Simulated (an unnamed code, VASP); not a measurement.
# One calculation of Zr2SiC2, two programs

Contents of INCAR:

```
SYSTEM = Zr2SiC2
ALGO = Normal
EDIFF = 1E-6
ENCUT = 520
GGA = PE
ISIF = 2
ISMEAR = 0
ISPIN = 2
LASPH = .True.
LCHARG = .True.
LELF = .True.
LMAXMIX = 4
LORBIT = 11
LREAL = .False.
LVHAR = .True.
LWAVE = .False.
MAGMOM = 1 1 0 0 0
NBANDS = 30
NELM = 150
PREC = Accurate
SIGMA = 0.1
```

Contents of KPOINTS:

```
k-points
0
Gamma
  6 6 4
  0 0 0
```

Contents of POSCAR:

```
Zr2SiC2
1.0
    3.7922496294      0.0000000000      0.0000000000
   -1.8961248147      3.2841845166      0.0000000000
    0.0000000000      0.0000000000      6.6149763196
Zr Si C
2 1 2
Direct
    0.3333333333      0.6666666667      0.2493983427
    0.6666666667      0.3333333333      0.7506016573
    0.0000000000      0.0000000000      0.5000000000
    0.0000000000      0.0000000000      0.7999843071
    0.0000000000      0.0000000000      0.2000156929
```

Input for the unnamed code:

```yaml
crystal:
  lattice:
    - [3.7922496294, 0.0, 0.0]
    - [-1.8961248147, 3.2841845166, 0.0]
    - [0.0, 0.0, 6.6149763196]
  atoms:
    - { symbol: Zr, position: [0.3333333333, 0.6666666667, 0.2493983427], spin: 1.0 }
    - { symbol: Zr, position: [0.6666666667, 0.3333333333, 0.7506016573], spin: 1.0 }
    - { symbol: Si, position: [0.0, 0.0, 0.5] }
    - { symbol: C, position: [0.0, 0.0, 0.7999843071] }
    - { symbol: C, position: [0.0, 0.0, 0.2000156929] }
basis:
  ecutwfc: 420
kpoints:
  mp_grid: { grid: [6, 6, 4] }
hamiltonian:
  xc: pbe
scf:
  occupations: { method: gaussian, width: 0.1 }
  lower_state_search: "off"
output:
  forces: true
  stress: true
  eigenvalues: true
  populations: true
magnetization:
  spin_polarized: true
```

Alike in both runs: task single point; functional PBE; k mesh 6 × 6 × 4; occupations gaussian, width 0.1 eV; collinear spin.

|  | VASP | unnamed code |
| --- | --- | --- |
| version | VASP 6.6.1 | unnamed code |
| potentials or method | VASP PAW PBE potentials, release 64 (Zr_sv, Si, C) | scalar-relativistic, plane waves, PAW |
| plane-wave cutoff (eV) | 520 | 420 |
| valence electrons in the cell | 36 | 36 |

|  | VASP | unnamed code | unnamed code less VASP |
| --- | --- | --- | --- |
| gap on the k mesh at the Fermi level (eV) | none | none | - |
| pressure (GPa) | 0.2 | 0.0 | -0.13 |
| traceless stress, the component that is largest in VASP (GPa) | 0.27 | 0.33 | +0.055 |
| rms of the force components (eV/Å) | 0.015 | 0.009 | -0.0052 |
| net moment per atom (μB) | 0.00 | 0.00 | 0.000 |

Atom by atom the forces differ by 0.005 eV/Å (rms over components). A gap of «none» marks a metal or a gap that the smearing closes. The functional is the same, so the differences come from potentials, cutoffs and numerics. The unnamed code's warnings: seeded moment not kept.

How long it took:

|  | unnamed code | VASP |
| --- | --- | --- |
| wall time | 9.3 s | not given |
| run on | 1 thread | 1 core |
| processor | Arm Neoverse V2 | Intel Xeon Platinum 8259CL (Skylake/Cascade Lake) |
| launch command | `dft run input.yaml --threads 1 --pin off --max-ram 2560MiB --backend cpu --events-out ev --progress --plain --runs-dir out` | `mpirun -np 1 vasp_std > vasp.out` |

Each time is that of a single run on a shared host, so it is rough. A run may also have computed things that aren't shown. The unnamed code was a development build. These times show the scale of the cost.
